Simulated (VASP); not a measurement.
Set up this calculation in VASP 6.6.1, as the native input.

| Property | Result |
| --- | --- |
| Task | single point |
| Functional | PBEsol |
| Potentials or basis | VASP PAW PBE potentials, release 64 (S, Mo_sv) |
| Cutoff | 400 eV |
| k mesh | 12 × 12 × 1 |
| Occupations | gaussian, width 0.03 eV |
| Spin | no spin polarisation |
| Dipole correction | yes |
| Further INCAR settings | ALGO = Normal; EDIFF = 1e-06; NBANDS = 20; NELMDL = -8 |

The structure of MoS2 lies in POSCAR:

```
MoS2
1.0
    3.1406556469      0.0000000000      0.0000000000
   -1.5703278234      2.7198875748      0.0000000000
    0.0000000000      0.0000000000     30.0399999981
S Mo
2 1
Direct
    0.6666666667      0.3333333333      0.2330742880
    0.6666666667      0.3333333333      0.3368325030
    0.3333333333      0.6666666667      0.2849533955
```

One way to write it, as run:

INCAR

```
SYSTEM = MoS2
PREC     = Accurate       ! precision mode
ENCUT    = 400            ! plane-wave cutoff, eV
EDIFF    = 1E-6           ! SCF threshold, eV
ISMEAR   = 0              ! smearing method
SIGMA    = 0.03           ! smearing width, eV
LREAL    = .False.        ! projectors in reciprocal space
LASPH    = .True.         ! aspherical terms in the spheres
NELM     = 120            ! most SCF steps
ALGO     = Normal         ! electronic algorithm
ISIF     = 2              ! what is computed and relaxed
LWAVE    = .False.        ! write WAVECAR
LCHARG   = .True.         ! write CHGCAR
LDIPOL   = .True.       
IDIPOL   = 3            
DIPOL    = 0.5 0.5 0.285
GGA      = PS             ! functional
LELF     = .True.         ! ELF
LVHAR    = .True.       
LVACPOTAV= .True.       
NBANDS   = 20             ! bands
GGA_COMPAT= .False.      
NELMDL   = -8
```

KPOINTS

```
regular mesh
0
Gamma
  12 12 1
  0 0 0
```

Potentials or basis: VASP PAW PBE potentials, release 64 (S, Mo_sv).

Launch:

```console
$ cat potpaw_PBE.64/S/POTCAR potpaw_PBE.64/Mo_sv/POTCAR > POTCAR
$ mpirun -np 1 vasp_std > vasp.out
```

Results of the run:

| Item | Value |
| --- | --- |
| Band gap on the k mesh | 1.81 eV |

Wall time 75 s on 1 thread of Intel Xeon 8481C (shared host), peak memory 0.29 GiB.
